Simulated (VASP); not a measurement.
Wanted: the native input for a VASP 6.6.1 run.

| Property | Result |
| --- | --- |
| Task | single point |
| Functional | PBE |
| Potentials or basis | VASP PAW PBE potentials, release 64 (Hf_pv, N) |
| Cutoff | 520 eV |
| k mesh | 20 × 20 × 20 |
| Occupations | gaussian, width 0.1 eV |
| Spin | no spin polarisation |
| Dipole correction | no |
| Further INCAR settings | ALGO = Normal; EDIFF = 1e-07; NBANDS = 14 |

The structure of HfN lies in POSCAR:

```
HfN
1.0
    0.0000000000      2.3847521867      2.0270393587
    2.3847521867      0.0000000000      2.0270393587
    2.3847521867      2.3847521867      0.0000000000
Hf N
1 1
Direct
    0.0000000000      0.0000000000      0.0000000000
    0.5000000000      0.5000000000      0.5000000000
```

This cell differs from its parent crystal: ratio of the length along z to the lengths across it x 0.85, volume and fractional coordinates fixed.

These files were run (other wordings do the same):

INCAR

```
SYSTEM = HfN
PREC = Accurate
ENCUT = 520
EDIFF = 1E-7
ISMEAR = 0
SIGMA = 0.1
LREAL = .False.
LASPH = .True.
NELM = 100
ALGO = Normal
ISIF = 2
LWAVE = .False.
LCHARG = .False.
GGA = PE
NBANDS = 14
```

KPOINTS

```
regular mesh
0
Gamma
  20 20 20
  0 0 0
```

Potentials or basis: VASP PAW PBE potentials, release 64 (Hf_pv, N).

Launch:

```sh
$ cat potpaw_PBE.64/Hf_pv/POTCAR potpaw_PBE.64/N/POTCAR > POTCAR
$ mpirun -np 1 vasp_std > vasp.out
```

Results of the run:

- Pressure: 22.3 GPa
- Band gap on the k mesh: zero (an odd number of electrons rules out a gap without spin polarisation)

Caveat: the stress differs along the axes, from -14 to 96 GPa; spin-orbit coupling is left out, which moves the levels of the heavy elements; an odd number of electrons without spin polarisation forces a metal; a magnetic or distorted state may lie lower.

Run time: 2.6 min on 1 thread of Intel(R) Xeon(R) Platinum 8259CL CPU @ 2.50GHz (Skylake/Cascade Lake), on a shared host, peak memory 0.33 GiB.
